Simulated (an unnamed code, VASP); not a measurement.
# Two plane-wave programs on In5O

```xyz
6
Lattice="6.0695 0.0000 0.0000 -3.0348 5.2564 0.0000 0.0000 0.0000 8.1847" Properties=species:S:1:pos:R:3 pbc="T T T"
In    0.0000    0.0000    6.2623
In    0.0000    0.0000    1.9224
In    3.0348    0.0000    4.0923
In   -1.5174    2.6282    4.0923
In    1.5174    2.6282    4.0923
O     0.0000    0.0000    4.0923
```

Alike in both runs: functional PBE; k mesh 6 × 6 × 4; occupations gaussian, width 0.1 eV; no spin polarisation.

The unnamed code relaxed the structure, and its values are those at the end. VASP's run is a single point on that final structure, the one shown.

```csv
,VASP,unnamed code
version,VASP 6.6.1,unnamed code
potentials or method,"VASP PAW PBE potentials, release 64 (In_d, O)","scalar-relativistic, plane waves, PAW"
plane-wave cutoff (eV),520,420
valence electrons in the cell,71,71
```

```tsv
	VASP	unnamed code	unnamed code less VASP
gap on the k mesh at the Fermi level (eV)	none	none	-
pressure (GPa)	0.1	0.2	+0.01
rms of the force components (eV/Å)	0.012	0.001	-0.0113
```

A gap of «none» marks a metal or a gap that the smearing closes. With one functional, cell and mesh, what is left measures potentials, basis and numerics.

Time and hardware:

- unnamed code: 250 s of wall time on 1 thread of an Intel Xeon at 2.5 GHz (Skylake/Cascade Lake), started by `dft run input.yaml --threads 1 --pin off --max-ram 2560MiB --backend cpu --events-out ev --progress --plain --runs-dir out`.

Each time is that of a single run on a shared host, so it is rough. The unnamed code's time covers its whole relaxation, of 11 steps. The unnamed code was a development build.
